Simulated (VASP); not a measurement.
Wanted: the native input for a VASP 6.6.1 run.

| Quantity | Value |
| --- | --- |
| Task | single point |
| Functional | r2SCAN |
| Potentials or basis | VASP PAW PBE potentials, release 64 (O, Mg, Se) |
| Cutoff | 520 eV |
| k mesh | 6 × 6 × 6 |
| Occupations | gaussian, width 0.01 eV |
| Spin | no spin polarisation |
| Dipole correction | no |
| Further INCAR settings | ALGO = Normal; EDIFF = 1e-06; NBANDS = 26 |

The system is Mg4Se3O.

```xyz
8
Lattice="-2.8723 2.8723 5.5609 2.8723 -2.8723 5.5609 2.8723 2.8723 -5.5609" Properties=species:S:1:pos:R:3 pbc="T T T"
O     0.0000    0.0000    0.0000
Mg    1.6754    1.6754    4.3624
Mg   -1.6754    1.6754    6.7594
Mg    1.1969    1.1969   -1.1985
Mg    1.6754   -1.6754    6.7594
Se    2.8723    0.0000    2.7805
Se    0.0000    0.0000    5.5609
Se    0.0000    2.8723    2.7805
```

One way to write it, as run:

POSCAR

```
Mg4Se3O
1.0
   -2.8722921518      2.8722921518      5.5609177153
    2.8722921518     -2.8722921518      5.5609177153
    2.8722921518      2.8722921518     -5.5609177153
O Mg Se
1 4 3
Direct
    0.0000000000      0.0000000000      0.0000000000
    0.6838837435      0.6838837435      0.5832853305
    0.8994015870      0.3161162565      0.0000000000
    0.1005984130      0.1005984130      0.4167146695
    0.3161162565      0.8994015870      0.0000000000
    0.2500000000      0.7500000000      0.5000000000
    0.5000000000      0.5000000000      0.0000000000
    0.7500000000      0.2500000000      0.5000000000
```

INCAR.step1

```
SYSTEM = Mg4Se3O
PREC = Accurate
ENCUT = 520
ISMEAR = 0
SIGMA = 0.01
LREAL = .False.
LASPH = .True.
NELM = 80
NBANDS = 26
GGA = PE
ALGO = Normal
EDIFF = 1E-4
LWAVE = .True.
LCHARG = .False.
```

INCAR.step2

```
SYSTEM = Mg4Se3O
PREC = Accurate
ENCUT = 520
EDIFF = 1E-6
ISMEAR = 0
SIGMA = 0.01
LREAL = .False.
LASPH = .True.
NELM = 80
ALGO = Normal
ISIF = 2
LWAVE = .False.
LCHARG = .False.
METAGGA = R2SCAN
LMIXTAU = .True.
NBANDS = 26
ISTART = 1
```

KPOINTS

```
Automatic mesh
0
Gamma
  6 6 6
  0 0 0
```

Potentials or basis: VASP PAW PBE potentials, release 64 (O, Mg, Se).

The run is started by

```bash
$ cat potpaw_PBE.64/O/POTCAR potpaw_PBE.64/Mg/POTCAR potpaw_PBE.64/Se/POTCAR > POTCAR
$ cp INCAR.step1 INCAR
$ mpirun -np 1 vasp_std > vasp.out
$ cp INCAR.step2 INCAR
$ mpirun -np 1 vasp_std > vasp.out
```

It gave:

* Pressure: -3.5 GPa
* Largest force: 0.024 eV/Å
* Band gap on the k mesh: 2.07 eV (least direct gap 2.12 eV)

Caveat: the cell stands under tension; the PAW data sets were made with another functional, which shifts forces and pressure a little.

Run time: 9.8 min on 1 thread of Intel(R) Xeon(R) 6975P-C (Granite Rapids), with other jobs on the host, peak memory 0.52 GiB.
